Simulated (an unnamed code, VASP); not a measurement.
## Two plane-wave programs on KMo2

```
K Mo
1.0
     3.22149    0.00000    0.00000
    -1.61074    2.78989    0.00000
     0.00000    0.00000   15.90005
K Mo
2 4
Cartesian
  0.0000 1.8599 3.9750
  1.6107 0.9300 11.9250
  0.0000 1.8599 8.7470
  1.6107 0.9300 0.7970
  0.0000 1.8599 15.1031
  1.6107 0.9300 7.1530
```

Alike in both runs: functional PBE; k mesh 6 × 6 × 1; occupations gaussian, width 0.1 eV; no spin polarisation.

The unnamed code relaxed the structure, and its values are those at the end. VASP's run is a single point on that final structure, the one shown.

|  | VASP | unnamed code |
| --- | --- | --- |
| version | VASP 6.6.1 | unnamed code |
| potentials or method | VASP PAW PBE potentials, release 64 (K_sv, Mo_sv) | scalar-relativistic, plane waves, PAW |
| plane-wave cutoff (eV) | 500 | 420 |
| valence electrons in the cell | 74 | 74 |

The unnamed code gave:

| Item | Value |
| --- | --- |
| gap on the k mesh at the Fermi level (eV) | none |
| pressure (GPa) | 0.0 |
| rms of the force components (eV/Å) | 0.011 |

What did VASP give for the same quantities?

gap on the k mesh at the Fermi level (eV): none; pressure (GPa): 0.4; rms of the force components (eV/Å): 0.059.

A gap of «none» marks a metal or a gap that the smearing closes.

The k mesh is coarse, so the values compare programs but aren't converged.

Cost of the runs:

- unnamed code: 18 s of wall time on 1 thread of an Intel Xeon Platinum 8259CL (Skylake/Cascade Lake), started by `dft run input.yaml --threads 1 --pin off --max-ram 2560MiB --backend cpu --events-out ev --progress --plain --runs-dir out`.

Each time is that of a single run on a host shared with other jobs, which can slow it. The unnamed code's time covers its whole relaxation, of 4 steps. The unnamed code was a development build. These times show the scale of the cost.
